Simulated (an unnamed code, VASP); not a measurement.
## Two plane-wave programs on TePt2Se2

The input INCAR:

```
SYSTEM = TePt2Se2
PREC = Accurate ; ENCUT = 500
EDIFF = 1E-6 ; ISMEAR = -1
SIGMA = 0.041 ; LREAL = .False.
LASPH = .True. ; NELM = 120
ALGO = Normal ; ISIF = 2
LWAVE = .False. ; LCHARG = .False.
GGA = PE ; NBANDS = 27
GGA_COMPAT = .False.
```

The input KPOINTS:

```
Automatic mesh
0
Gamma
  10 10 10
  0 0 0
```

Contents of POSCAR:

```
TePt2Se2
1.0
    3.8361800000      0.0000000000      0.0000000000
   -1.9180900000      3.3222340000      0.0000000000
   -1.9180900000      1.1074110000      8.9070630000
Pt Se Te
2 2 1
Direct
    0.3980600000      0.6019400000      0.1941800000
    0.6019400000      0.3980600000      0.8058200000
    0.2116000000      0.7884000000      0.6348000000
    0.7884000000      0.2116000000      0.3652000000
    0.0000000000      0.0000000000      0.0000000000
```

Input for the unnamed code:

```yaml
crystal:
  lattice:
    - [3.83618, 0.0, 0.0]
    - [-1.91809, 3.322234, 0.0]
    - [-1.91809, 1.107411, 8.907063]
  atoms:
    - { symbol: Pt, position: [0.39806, 0.60194, 0.19418] }
    - { symbol: Pt, position: [0.60194, 0.39806, 0.80582] }
    - { symbol: Se, position: [0.2116, 0.7884, 0.6348] }
    - { symbol: Se, position: [0.7884, 0.2116, 0.3652] }
    - { symbol: Te, position: [0.0, 0.0, 0.0] }
  symmetry: { tolerance: 0.0003 }
kpoints:
  mp_grid: { grid: [10, 10, 10], shift: [0, 0, 0] }
  band_path:
    path:
      - [0.0, 0.0, 0.0]
      - [0.0, 0.0, 0.5]
      - [0.64605624, -0.32302812, 0.17697188]
      - [0.67697188, -0.35394376, -0.17697188]
      - [0.5, 0.0, 0.0]
      - [0.0, 0.0, 0.0]
      - [0.67697188, -0.33848594, -0.33848594]
      - [0.66151406, -0.33848594, 0.0]
      - [0.5, -0.5, 0.0]
      - [0.0, 0.0, 0.0]
    npoints: 6
magnetization:
  spin_polarized: false
scf:
  occupations: { method: fermi_dirac, width: 0.041 }
  lower_state_search: "off"
  max_iter: 200
hamiltonian:
  pseudopotentials: { kind: paw }
  xc: pbe
basis:
  ecutwfc: 420
  fft_grid_basis: typed
output:
  forces: true
  stress: true
  eigenvalues: true
  bader: true
  populations: true
  elf: true
  write_potential: true
  volumetric_format: npy
  dos:
    e_range: [-12, 8]
    de: 0.05
    projected: { site_lists: { Pt: [Pt], Se: [Se], Te: [Te] } }
checkpoint:
  read: saved_state
```

Alike in both runs: task single point; functional PBE; k mesh 10 × 10 × 10; occupations fermi-dirac, width 0.041 eV; no spin polarisation.

|  | VASP | unnamed code |
| --- | --- | --- |
| version | VASP 6.6.1 | unnamed code |
| potentials or method | VASP PAW PBE potentials, release 64 (Pt, Se, Te) | PAW plane waves |
| plane-wave cutoff (eV) | 500 | 420 |
| valence electrons in the cell | 38 | 84 |

The unnamed code gave:

* pressure (GPa): -7.2
* traceless stress, the component that is largest in VASP (GPa): -2.71
* rms of the force components (eV/Å): 0.611

Question: Which values does VASP return?

Answer: Pressure (GPa): -7.3; traceless stress, the component that is largest in VASP (GPa): -2.72; rms of the force components (eV/Å): 0.607.

Atom by atom the forces differ by 0.006 eV/Å (rms over components). VASP's potentials hold 38 valence electrons a cell and the unnamed code's 84, so a difference there can come from the potentials and not from the codes. The unnamed code's warnings: structure snapped to symmetry.

Neither program's run includes spin-orbit coupling.
